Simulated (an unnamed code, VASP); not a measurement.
**Si3BTe2: VASP beside the unnamed code**

```xyz
6
Lattice="2.9911 0.0000 0.0000 0.0000 2.9911 0.0000 0.0000 0.0000 13.3842" Properties=species:S:1:pos:R:3 pbc="T T T"
Si    1.4956    1.4956    1.1768
Si    1.4956    1.4956    6.6921
Si    1.4956    1.4956   12.2075
B     0.0000    0.0000    0.0000
Te    0.0000    0.0000    4.3295
Te    0.0000    0.0000    9.0547
```

Change from the starting cell: species swapped into the Pr3MgAl2 type (P4/mmm, No. 123).

Alike in both runs: functional PBE; k mesh 12 × 12 × 4; occupations gaussian, width 0.1 eV; no spin polarisation.

The unnamed code relaxed the structure, and its values are those at the end. VASP's run is a single point on that final structure, the one shown.

|  | VASP | unnamed code |
| --- | --- | --- |
| version | VASP 6.6.1 | unnamed code |
| potentials or method | VASP PAW PBE potentials, release 64 (Si, B, Te) | scalar-relativistic, plane waves, PAW |
| plane-wave cutoff (eV) | 520 | 420 |
| valence electrons in the cell | 27 | 47 |

|  | VASP | unnamed code | unnamed code less VASP |
| --- | --- | --- | --- |
| gap on the k mesh at the Fermi level (eV) | none | none | - |
| pressure (GPa) | 0.0 | 0.0 | +0.04 |

A gap of «none» marks a metal or a gap that the smearing closes. VASP's potentials hold 27 valence electrons a cell and the unnamed code's 47, so a difference there can come from the potentials and not from the codes.

Neither program's run includes spin-orbit coupling.

How long it took:

- unnamed code: 196 s of wall time on 1 thread of an Intel Xeon 6975P-C (Granite Rapids), started by `dft run input.yaml --threads 1 --pin off --max-ram 2560MiB --backend cpu --events-out ev --progress --plain --runs-dir out`.

Each time is that of a single run on a shared host, so it is rough. The unnamed code's time covers its whole relaxation, of 18 steps. The unnamed code was a development build.
